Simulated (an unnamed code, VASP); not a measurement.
# Two plane-wave programs on TiO2

```
CELL_PARAMETERS angstrom
-4.34890 4.34890 1.88088
4.34890 -4.34890 1.88088
4.34890 4.34890 -1.88088
ATOMIC_POSITIONS crystal
Ti 0.29114 0.00130 0.29244
Ti 0.00130 0.70886 0.71016
Ti 0.99870 0.29114 0.28984
Ti 0.70886 0.99870 0.70756
O 0.49948 0.15119 0.65067
O 0.16053 0.84021 0.00074
O 0.15119 0.50052 0.65171
O 0.15979 0.16053 0.32033
O 0.84021 0.83947 0.67967
O 0.84881 0.49948 0.34829
O 0.83947 0.15979 0.99926
O 0.50052 0.84881 0.34933
```

Alike in both runs: task single point; functional r2SCAN; k mesh 8 × 8 × 8; occupations gaussian, width 0.02 eV; no spin polarisation.

|  | VASP | unnamed code |
| --- | --- | --- |
| version | VASP 6.6.1 | unnamed code |
| potentials or method | VASP PAW PBE potentials, release 64 (Ti_sv, O) | scalar-relativistic, plane waves, PAW |
| plane-wave cutoff (eV) | 520 | 500 |
| valence electrons in the cell | 96 | 96 |

```tsv
	VASP	unnamed code	unnamed code less VASP
gap on the k mesh at the Fermi level (eV)	2.10	2.09	-0.007
least direct gap on the mesh (eV)	2.80	2.79	-0.010
pressure (GPa)	1.1	0.0	-1.11
rms of the force components (eV/Å)	0.048	0.001	-0.0468
```

VASP's potentials were made for PBE, not for r2SCAN. Atom by atom the forces differ by 0.048 eV/Å (rms over components). With one functional, cell and mesh, what is left measures potentials, basis and numerics.

How long it took:

|  | VASP | unnamed code |
| --- | --- | --- |
| wall time | not given | 236 s |
| run on | 4 cores (one MPI rank each) | 2 threads |
| processor | virtual AMD Turin | Arm Neoverse V1 |
| launch command | `mpirun -np 4 vasp_std > vasp.out` | `dft run input.yaml --threads 2 --pin off --max-ram 5120MiB --backend cpu --events-out ev --progress --plain --runs-dir out` |

Each run was timed once on a host shared with other jobs, which can slow it. A run may also have computed things that aren't shown. The unnamed code was a development build. These times show the scale of the cost.
